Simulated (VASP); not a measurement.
Runs of VASP 6.6.1 on ZnO. The structure is that of space group P6_3mc (No. 186), or close to it. The cells are those of the table. 

```csv
task,potentials or basis,cell,k mesh,cutoff (eV),smearing,gap on the mesh (eV),pressure (GPa)
single point,"VASP PAW PBE potentials, release 64 (Zn, O_h)","a = 3.235, b = 3.235, c = 5.211 Å, angles 90.0, 90.0, 120.0°, 4 atoms",12 × 12 × 6,1480,fermi-dirac 0.1 eV,1.24,(a)
single point,"VASP PAW PBE potentials, release 64 (Zn, O)","a = 3.203, b = 3.203, c = 5.159 Å, angles 90.0, 90.0, 120.0°, 4 atoms",8 × 8 × 4,660,gaussian 0.01 eV,1.28,5.7
relaxation of the atoms,"VASP PAW PBE potentials, release 64 (Zn, O)","atoms relaxed from a = 3.203, b = 3.203, c = 5.159 Å, angles 90.0, 90.0, 120.0°, 4 atoms",8 × 8 × 4,580,gaussian 0.01 eV,1.28,5.7
single point,"VASP PAW PBE potentials, release 64 (Zn, O)","a = 3.267, b = 3.267, c = 5.263 Å, angles 90.0, 90.0, 120.0°, 4 atoms",8 × 8 × 4,660,gaussian 0.01 eV,1.19,-3.5
```

Alike in all rows: level r2SCAN; no spin polarisation.

Problem. Fill in the values left out.

Solution. (a) 1.0.

Caveats: the PAW data sets were made with another functional, which shifts forces and pressure a little; the cell stands under pressure (at least some runs); the cell stands under tension (at least some runs).

Wall-clock times with 4 atoms in the input: r2SCAN single point (3 runs), 4.6 to 13 min each; r2SCAN relaxation, 8.6 min. They ran on one MPI rank of Intel Xeon 6975P-C (Granite Rapids) or virtual AMD Turin. Launch command: `mpirun -np 1 vasp_std > vasp.out`. The times give a sense of scale, and aren't a controlled comparison. The hosts were shared with other jobs, which can slow a run.
